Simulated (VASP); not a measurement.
# MoS2 in VASP: single point with PBEsol+D3(BJ)

Aim: the single point of MoS2 with PBEsol+D3(BJ).

Everything below comes from runs of VASP 6.6.1. Logs are shortened: lines on timing, memory, paths and dates and some standing lists are left out, and cuts for length are marked.

## 1. The cell of the first run

The cell holds a sheet with vacuum, 3 atoms: a = 3.117 Å, b = 3.117 Å, c = 30.040 Å, α = 90.00°, β = 90.00°, γ = 120.00°.

## 2. Single point, PBEsol+D3(BJ)

INCAR

```
SYSTEM = MoS2
  PREC = Accurate
  ENCUT = 400
  EDIFF = 1E-6
  ISMEAR = 0
  SIGMA = 0.03
  LREAL = .False.
  LASPH = .True.
  NELM = 120
  ALGO = Normal
  ISIF = 2
  LWAVE = .False.
  LCHARG = .True.
  LDIPOL = .True.
  IDIPOL = 3
  DIPOL = 0.5 0.5 0.285
  GGA = PS
  IVDW = 12
  LELF = .True.
  LVHAR = .True.
  LVACPOTAV = .True.
  NBANDS = 20
  GGA_COMPAT = .False.
  NELMDL = -8
```

KPOINTS

```
Automatic mesh
0
Gamma
  12 12 1
  0 0 0
```

POSCAR

```
MoS2
1.0
    3.1168848003      0.0000000000      0.0000000000
   -1.5584424002      2.6993014177      0.0000000000
    0.0000000000      0.0000000000     30.0399999981
S Mo
2 1
Direct
    0.6666666667      0.3333333333      0.2328845248
    0.6666666667      0.3333333333      0.3370222662
    0.3333333333      0.6666666667      0.2849533955
```

Potentials or basis: VASP PAW PBE potentials, release 64 (S, Mo_sv).

Run with:

```
> cat potpaw_PBE.64/S/POTCAR potpaw_PBE.64/Mo_sv/POTCAR > POTCAR
> mpirun -np 1 vasp_std > vasp.out
```

OUTCAR:

```text
SYSTEM = MoS2
   PREC = Accurate
   ENCUT = 400
   EDIFF = 1E-6
   ISMEAR = 0
   LREAL = .False.
   LASPH = .True.
   NELM = 120
   ISIF = 2
   GGA = PS
   IVDW = 12
   NELMDL = -8
 IVDW          = 12

 ion  position               nearest neighbor table
   1  0.667  0.333  0.233-   3 2.38   3 2.38   3 2.38
   2  0.667  0.333  0.337-   3 2.38   3 2.38   3 2.38
   3  0.333  0.667  0.285-   1 2.38   2 2.38   1 2.38   2 2.38   1 2.38   2 2.38

  LATTYP: Found a hexagonal cell.
 ALAT       =     3.1168848003
 C/A-ratio  =     9.6378281274

  Lattice vectors:

 A1 = (   3.1168848003,   0.0000000000,   0.0000000000)
 A2 = (  -1.5584424002,   2.6993014177,   0.0000000000)
 A3 = (   0.0000000000,   0.0000000000,  30.0399999981)

Analysis of symmetry for initial positions (statically):
=====================================================================
 Subroutine PRICEL returns:
 Original cell was already a primitive cell.

 Routine SETGRP: Setting up the symmetry group for a
 hexagonal supercell.

 Subroutine GETGRP returns: Found 12 space group operations
 (whereof  6 operations were pure point group operations)
 out of a pool of 24 trial point group operations.

The static configuration has the point symmetry C_3v.
 The point group associated with its full space group is D_3h.

Analysis of symmetry for dynamics (positions and initial velocities):
=====================================================================
 Subroutine PRICEL returns:
 Original cell was already a primitive cell.

 Routine SETGRP: Setting up the symmetry group for a
 hexagonal supercell.

 Subroutine GETGRP returns: Found 12 space group operations
 (whereof  6 operations were pure point group operations)
 out of a pool of 24 trial point group operations.

The dynamic configuration has the point symmetry C_3v.
 The point group associated with its full space group is D_3h.

 Subroutine INISYM returns: Found 12 space group operations
 (whereof  6 operations are pure point group operations),
 and found     1 'primitive' translations

----------------------------------------------------------------------------------------

                                     Primitive cell

  volume of cell :     252.7389

  direct lattice vectors                    reciprocal lattice vectors
     3.116884800  0.000000000  0.000000000     0.320833160  0.185233111  0.000000000
    -1.558442400  2.699301418  0.000000000     0.000000000  0.370466223  0.000000000
     0.000000000  0.000000000 30.039999998     0.000000000  0.000000000  0.033288948

  length of vectors
     3.116884800  3.116884800 30.039999998     0.370466223  0.370466223  0.033288948

  position of ions in fractional coordinates (direct lattice)
     0.666666667  0.333333333  0.232884525
     0.666666667  0.333333333  0.337022266
     0.333333333  0.666666667  0.284953395

  ion indices of the primitive-cell ions
   primitive index   ion index
                 1           1
                 2           2
                 3           3

----------------------------------------------------------------------------------------

 KPOINTS: Automatic mesh

Automatic generation of k-mesh.
 Grid dimensions read from file:
 generate k-points for:   12   12    1

 Generating k-lattice:

  Cartesian coordinates                     Fractional coordinates (reciprocal lattice)
     0.026736097  0.015436093  0.000000000     0.083333333  0.000000000  0.000000000
     0.000000000  0.030872185  0.000000000     0.000000000  0.083333333  0.000000000
     0.000000000  0.000000000  0.033288948     0.000000000  0.000000000  1.000000000

  Length of vectors
     0.030872185  0.030872185  0.033288948

  Shift w.r.t. Gamma in fractional coordinates (k-lattice)
     0.000000000  0.000000000  0.000000000

 Subroutine IBZKPT returns following result:
 ===========================================

 Found     19 irreducible k-points:

 Following reciprocal coordinates:
            Coordinates               Weight
  0.000000  0.000000  0.000000      1.000000
  0.083333 -0.000000  0.000000      6.000000
  0.166667 -0.000000  0.000000      6.000000
  0.250000 -0.000000  0.000000      6.000000
  0.333333 -0.000000  0.000000      6.000000
  0.416667 -0.000000  0.000000      6.000000
[... 11 lines left out ...]
  0.333333  0.250000  0.000000     12.000000
  0.333333  0.333333  0.000000      2.000000
   k-points           NKPTS =     19   k-points in BZ     NKDIM =     19   number of bands    NBANDS=     20
   number of dos      NEDOS =    301   number of ions     NIONS =      3
   total plane-waves  NPLWV =  78400
   dimension x,y,z NGX =    20 NGY =   20 NGZ =  196
   dimension x,y,z NGXF=    40 NGYF=   40 NGZF=  392
   ions per type =               2   1
   NGX,Y,Z   is equivalent  to a cutoff of  10.67, 10.67, 10.85 a.u.
   NGXF,Y,Z  is equivalent  to a cutoff of  21.33, 21.33, 21.69 a.u.
 SYSTEM =  MoS2
   PREC   = accura    normal or accurate (medium, high low for compatibility)
   ISTART =      0    job   : 0-new  1-cont  2-samecut
   ICHARG =      2    charge: 1-file 2-atom 10-const
   ISPIN  =      1    spin polarized calculation?
   LNONCOLLINEAR =      F non collinear calculations
   LSORBIT =      F    spin-orbit coupling
   LASPH  =      T    aspherical Exc in radial PAW
   ENCUT  =  400.0 eV  29.40 Ry    5.42 a.u.   5.08  5.08 48.99*2*pi/ulx,y,z
   NELM   =    120;   NELMIN=  2; NELMDL= -8     # of ELM steps
   EDIFF  = 0.1E-05   stopping-criterion for ELM
   LREAL  =      F    real-space projection
   EDIFFG = 0.1E-04   stopping-criterion for IOM
   NSW    =      0    number of steps for IOM
   IBRION =     -1    ionic relax: 0-MD 1-quasi-New 2-CG
   NFREE  =      0    steps in history (QN), initial steepest desc. (CG)
   ISIF   =      2    stress and relaxation
   ISYM   =      2    0-nonsym 1-usesym 2-fastsym
   POTIM  = 0.5000    time-step for ionic-motion
   TEBEG  =    0.0;   TEEND  =   0.0 temperature during run
   PSTRESS=    0.0 pullay stress
   NELECT =      26.0000    total number of electrons
   NUPDOWN=      -1.0000    fix difference up-down
   EMIN   =  10.00;   EMAX   =-10.00  energy-range for DOS
   EFERMI =   0.00;   METHOD = LEGACY
   ISMEAR =     0;   SIGMA  =   0.03  broadening in eV -4-tet -1-fermi 0-gaus
   EFERMI_NEDOS =   21; number of points for ismear=-14 and -15
   IALGO  =     38    algorithm
   IMIX   =      4    mixing-type and parameters
     AMIX     =   0.40;   BMIX     =  1.00
     AMIX_MAG =   1.60;   BMIX_MAG =  1.00
  volume/ion in A,a.u.               =      84.25       568.52
  Fermi-wavevector in a.u.,A,eV,Ry     =   0.767082  1.449575  8.005874  0.588415
  Thomas-Fermi vector in A             =   1.867561
   LORBIT       =      0    0 simple, 1 ext, 2 COOP (PROOUT), +10 PAW based schemes
   GGA     = PS    functional components
   LHFCALC =     F    Hartree Fock is set to
   AEXX    =    0.0000 exact exchange contribution
   IVDW    =    12    specifies the selected vdW correction
   LEPSILON=     F    determine dielectric tensor
   LRPA    =     F    only Hartree local field effects (RPA)
 non-spin polarized calculation
 Gauss-broadening in eV      SIGMA  =   0.03
  energy-cutoff  :      400.00
  volume of cell :      252.74
 maximum number of plane-waves:      4627
   NGX = 11   NGY = 11   NGZ = 97

 dipolmoment           0.000000      0.000000     -0.000006 electrons x Angstroem

 number of electron      26.0000002 magnetization

 dipolmoment           0.000000      0.000000      0.000003 electrons x Angstroem

 Free energy of the ion-electron system (eV)
  ---------------------------------------------------
  ext. energy  EPLUGINS =         0.00000000
  ---------------------------------------------------
  free energy    TOTEN  =       -23.41710926 eV

  energy without entropy =      -23.41710926  energy(sigma->0) =      -23.41710926

 E-fermi :  -2.8935     XC(G=0):  -2.6211

 val. band max:       -3.2269146086   @ k =   0.3333   0.3333   0.0000
 cond. band min:      -1.3260905618   @ k =   0.3333   0.3333   0.0000
 fundamental gap:      1.9008240467
 Fermi energy:        -2.8935104188

 k-point     1 :       0.0000    0.0000    0.0000
  band No.  band energies     occupation
      1     -63.9056      2.00000
      2     -38.1392      2.00000
      3     -37.8426      2.00000
      4     -37.8426      2.00000
      5     -17.5325      2.00000
      6     -16.1748      2.00000
[... 12 lines left out ...]
     19       2.3772      0.00000
     20       2.7444      0.00000

 k-point     2 :       0.0833   -0.0000    0.0000
  band No.  band energies     occupation
      1     -63.9022      2.00000
      2     -38.1328      2.00000
      3     -37.8748      2.00000
      4     -37.8499      2.00000
      5     -17.4192      2.00000
      6     -16.1277      2.00000
[... 12 lines left out ...]
     19       2.5194      0.00000
     20       2.8948      0.00000

 k-point     3 :       0.1667   -0.0000    0.0000
  band No.  band energies     occupation
      1     -63.8931      2.00000
      2     -38.1153      2.00000
      3     -37.9623      2.00000
      4     -37.8697      2.00000
      5     -17.0963      2.00000
      6     -15.9937      2.00000
[... 12 lines left out ...]
     19       2.9359      0.00000
     20       3.3246      0.00000

 k-point     4 :       0.2500   -0.0000    0.0000
  band No.  band energies     occupation
      1     -63.8805      2.00000
      2     -38.0912      2.00000
      3     -38.0800      2.00000
      4     -37.8966      2.00000
      5     -16.6156      2.00000
      6     -15.7958      2.00000
[... 12 lines left out ...]
     19       3.5866      0.00000
     20       4.0256      0.00000

 k-point     5 :       0.3333   -0.0000    0.0000
  band No.  band energies     occupation
      1     -63.8679      2.00000
      2     -38.1956      2.00000
      3     -38.0671      2.00000
      4     -37.9234      2.00000
      5     -16.0700      2.00000
      6     -15.5767      2.00000
[... 12 lines left out ...]
     19       4.2768      0.00000
     20       4.7837      0.00000

 k-point     6 :       0.4167   -0.0000    0.0000
  band No.  band energies     occupation
      1     -63.8587      2.00000
      2     -38.2789      2.00000
      3     -38.0495      2.00000
      4     -37.9429      2.00000
      5     -15.6081      2.00000
      6     -15.3991      2.00000
[... 12 lines left out ...]
     19       4.5312      0.00000
     20       4.8291      0.00000

 k-point     7 :       0.5000   -0.0000    0.0000
  band No.  band energies     occupation
      1     -63.8553      2.00000
      2     -38.3092      2.00000
      3     -38.0429      2.00000
      4     -37.9500      2.00000
      5     -15.4200      2.00000
      6     -15.3296      2.00000
[... 12 lines left out ...]
     19       4.6534      0.00000
     20       5.1440      0.00000
[... 162 lines left out ...]
 k-point    15 :       0.3333    0.1667    0.0000
  band No.  band energies     occupation
      1     -63.8553      2.00000
      2     -38.2511      2.00000
      3     -38.0430      2.00000
      4     -38.0112      2.00000
      5     -15.4458      2.00000
      6     -15.3085      2.00000
[... 12 lines left out ...]
     19       5.5004      0.00000
     20       5.5298      0.00000

 k-point    16 :       0.4167    0.1667    0.0000
  band No.  band energies     occupation
      1     -63.8524      2.00000
      2     -38.2712      2.00000
      3     -38.0375      2.00000
      4     -38.0238      2.00000
      5     -15.2807      2.00000
      6     -15.2413      2.00000
[... 12 lines left out ...]
     19       6.0448      0.00000
     20       6.0544      0.00000

 k-point    17 :       0.2500    0.2500    0.0000
  band No.  band energies     occupation
      1     -63.8553      2.00000
      2     -38.2235      2.00000
      3     -38.0431      2.00000
      4     -38.0398      2.00000
      5     -15.4542      2.00000
      6     -15.3014      2.00000
[... 12 lines left out ...]
     19       5.2651      0.00000
     20       5.5413      0.00000

 k-point    18 :       0.3333    0.2500    0.0000
  band No.  band energies     occupation
      1     -63.8507      2.00000
      2     -38.2292      2.00000
      3     -38.0864      2.00000
      4     -38.0342      2.00000
      5     -15.2003      2.00000
      6     -15.1869      2.00000
[... 12 lines left out ...]
     19       5.0964      0.00000
     20       6.1651      0.00000

 k-point    19 :       0.3333    0.3333    0.0000
  band No.  band energies     occupation
      1     -63.8490      2.00000
      2     -38.1938      2.00000
      3     -38.1414      2.00000
      4     -38.0310      2.00000
      5     -15.1382      2.00000
      6     -15.1086      2.00000
[... 12 lines left out ...]
     19       4.3902      0.00000
     20       6.4558      0.00000

------------------------ aborting loop because EDIFF is reached ----------------------------------------

 Edisp (eV)   -0.74966

 E8    (eV) :    -0.4917

  FORCE on cell =-STRESS in cart. coord.  units (eV):
  Direction    XX          YY          ZZ          XY          YZ          ZX
  --------------------------------------------------------------------------------------
  -------------------------------------------------------------------------------------
  Total      -0.09254    -0.09254    -0.11329     0.00000     0.00000     0.00000
  in kB      -0.58661    -0.58661    -0.71821     0.00000     0.00000     0.00000
  external pressure =       -0.63 kB  Pullay stress =        0.00 kB

 VOLUME and BASIS-vectors are now :
 -----------------------------------------------------------------------------
  energy-cutoff  :      400.00
  volume of cell :      252.74
      direct lattice vectors                 reciprocal lattice vectors
     3.116884800  0.000000000  0.000000000     0.320833160  0.185233111  0.000000000
    -1.558442400  2.699301418  0.000000000     0.000000000  0.370466223  0.000000000
     0.000000000  0.000000000 30.039999998     0.000000000  0.000000000  0.033288948

 POSITION                                       TOTAL-FORCE (eV/Angst)
 -----------------------------------------------------------------------------------
      1.55844      0.89977      6.99585         0.000000      0.000000     -0.000677
      1.55844      0.89977     10.12415        -0.000000     -0.000000      0.000677
     -0.00000      1.79953      8.56000         0.000000      0.000000      0.000000
 -----------------------------------------------------------------------------------
    total drift:                                0.000001     -0.000001      0.000044

  FREE ENERGIE OF THE ION-ELECTRON SYSTEM (eV)
  ---------------------------------------------------
  free  energy   TOTEN  =       -24.1667658726 eV

  energy  without entropy=      -24.1667658726  energy(sigma->0) =      -24.16676587

 vacuum level on the upper side and lower side of the slab         2.681         2.680
```

It took 77 s on 1 thread of Intel Xeon 8481C, shared host; peak memory 0.3 GiB.

What came out:

* Free energy: -24.1668 eV
* Band gap on the k mesh: 1.90 eV
* Dispersion energy per atom: -0.250 eV

Levels at points of the mesh, in eV from the valence-band top:
| k point | band 10 | band 11 | band 12 | band 13 | band 14 | band 15 | band 16 | band 17 |
| --- | --- | --- | --- | --- | --- | --- | --- | --- |
| (0.00, 0.00, 0.00) | -1.95 | -1.42 | -1.42 | -0.17 | 2.95 | 2.95 | 3.21 | 3.21 |
| (0.50, 0.00, 0.00) | -3.20 | -2.01 | -0.83 | -0.68 | 2.50 | 2.98 | 3.98 | 4.53 |

Caveat: the PAW data sets were made with another functional, which shifts forces and pressure a little.
